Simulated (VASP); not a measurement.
Ni3O, 4 atoms in the cell. Symmetry: Im-3m, No. 229, cubic system. The conventional cell has a = 4.588 Å, b = 4.588 Å, c = 4.588 Å, α = 90.00°, β = 90.00°, γ = 90.00°. Ni (site symmetry 4/mmm) has 4 Ni at 2.29 Å and 2 O at 2.29 Å within 3.0 Å. Within 3.0 Å of O (site symmetry m-3m) lie 6 Ni at 2.29 Å. The cell was generated, and may not be a known phase.

* Program: VASP 6.6.1
* Task: relaxation of cell and atoms
* Functional: PBE
* Potentials or basis: VASP PAW PBE potentials, release 64 (Ni, O)
* Cutoff: 600 eV
* k mesh: 6 × 6 × 6
* Occupations: gaussian, width 0.1 eV
* Spin: collinear spin, ferromagnetic start
* Starting moments: [2.0, 2.0, 2.0, 0.0] μB
* Dipole correction: no
* Further INCAR settings: ALGO = Normal; EDIFF = 1e-07; IBRION = 2; EDIFFG = -0.04; NSW = 90; ISIF = 3

Potentials or basis: VASP PAW PBE potentials, release 64 (Ni, O).

Command:

```console
$ cat potpaw_PBE.64/Ni/POTCAR potpaw_PBE.64/O/POTCAR > POTCAR
$ mpirun -np 1 vasp_std > vasp.out
```

Hardware: 1 thread of Intel Xeon 8481C, on a shared host.

How long does it take, and how much memory?

Run time: 2.3 min on 1 thread of Intel Xeon 8481C (shared host), peak memory 0.22 GiB. Counts: scf iterations 46, k points 16, ion steps 3.
